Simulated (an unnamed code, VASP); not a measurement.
**Zr3TiSi8 in VASP and in the unnamed code**

```xyz
12
Lattice="4.3016 -4.4463 0.0000 4.3016 4.4463 0.0000 0.0000 0.0000 5.0394" Properties=species:S:1:pos:R:3 pbc="T T T"
Zr    2.1508    2.2231    3.7719
Zr    2.1508   -2.2231    1.2675
Zr    0.0000    0.0000    2.5197
Ti    4.3016    0.0000    0.0000
Si    5.0895   -2.1693    1.2341
Si    5.0895    2.1693    3.8053
Si    3.5136    2.1693    1.2341
Si    3.5136   -2.1693    3.8053
Si    5.6166    0.0000    2.5197
Si    1.3854    0.0000    0.0000
Si    2.9865    0.0000    2.5197
Si    7.2178    0.0000    0.0000
```

Alike in both runs: task single point; functional r2SCAN; k mesh 6 × 6 × 8; occupations gaussian, width 0.1 eV; no spin polarisation.

```csv
,VASP,unnamed code
version,VASP 6.6.1,unnamed code
potentials or method,"VASP PAW PBE potentials, release 64 (Zr_sv, Ti_sv, Si)","scalar-relativistic, plane waves, PAW"
plane-wave cutoff (eV),550,500
valence electrons in the cell,80,80
```

The unnamed code gave:

| Quantity | Value |
| --- | --- |
| gap on the k mesh at the Fermi level (eV) | none |
| pressure (GPa) | -1.0 |
| traceless stress, the component that is largest in VASP (GPa) | 0.56 |
| rms of the force components (eV/Å) | 0.028 |

Q: What did VASP give for the same quantities?

A: gap on the k mesh at the Fermi level (eV): none; pressure (GPa): -0.9; traceless stress, the component that is largest in VASP (GPa): 0.57; rms of the force components (eV/Å): 0.029.

VASP's potentials were made for PBE, not for r2SCAN. Atom by atom the forces differ by 0.004 eV/Å (rms over components). A gap of «none» marks a metal or a gap that the smearing closes.

Run times:

|  | VASP | unnamed code |
| --- | --- | --- |
| wall time | not given | 66 s |
| run on | 1 core | 4 threads |
| processor | virtual AMD Turin | Intel Xeon 6975P-C (Granite Rapids) |
| launch command | `mpirun -np 1 vasp_std > vasp.out` | `dft run input.yaml --threads 4 --pin off --max-ram 8192MiB --backend cpu --events-out ev --progress --plain --runs-dir out` |

Each time is that of a single run on a shared host, so it is rough. A run may also have computed things that aren't shown. The unnamed code was a development build.
